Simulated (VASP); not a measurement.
Here is a VASP 6.6.1 calculation.

File INCAR:

```
ALGO = Normal
EDIFF = 1E-8
ENCUT = 520
GGA = PS
GGA_COMPAT = F
ISIF = 2
ISMEAR = -1
LASPH = T
LCHARG = F
LEFG = T
LREAL = F
LWAVE = F
NBANDS = 16
NELM = 120
PREC = Accurate
SIGMA = 0.02
```

The input KPOINTS:

```
k-points
0
Gamma
  11 11 6
```

The input POSCAR:

```
AlN
1.0
    3.1110021516      0.0155550108      0.0155550108
   -1.5420300413      2.6864293891      0.0056935291
    0.0248900000      0.0248900000      4.9780000000
Al N
2 2
Direct
    0.3333333333      0.6666666667      0.0000000000
    0.6666666667      0.3333333333      0.5000000000
    0.3333333333      0.6666666667      0.3850000000
    0.6666666667      0.3333333333      0.8850000000
```

Potentials or basis: VASP PAW PBE potentials, release 64 (Al, N).

Launch:

```bash
$ cat potpaw_PBE.64/Al/POTCAR potpaw_PBE.64/N/POTCAR > POTCAR
$ mpirun -np 1 vasp_std > vasp.out
```

Task: What does it give for the pressure?

Result: 0.6 GPa.

Task: Predict the band gap on the k mesh.

Result: 4.08 eV.

Task: What does it give for the largest force?

Result: 0.249 eV/Å.

Stress tensor (GPa, compression positive):
```
 1.24 -1.80 -1.28
-1.80  1.24 -1.28
-1.28 -1.28 -0.76
```

Caveat: the cell differs from its parent crystal (equal xy, yz and zx shear strains of +1 %); without QUAD_EFG the Cq values of the log hold for a quadrupole moment of 1 mb, not for the nuclei; the PAW data sets were made with another functional, which shifts forces and pressure a little. A k mesh can miss the band edges.

Timing: the VASP run behind this (4 atoms in its input) took 2.2 min of wall time on one MPI rank of virtual AMD Turin. The host was shared, so the time is rough.
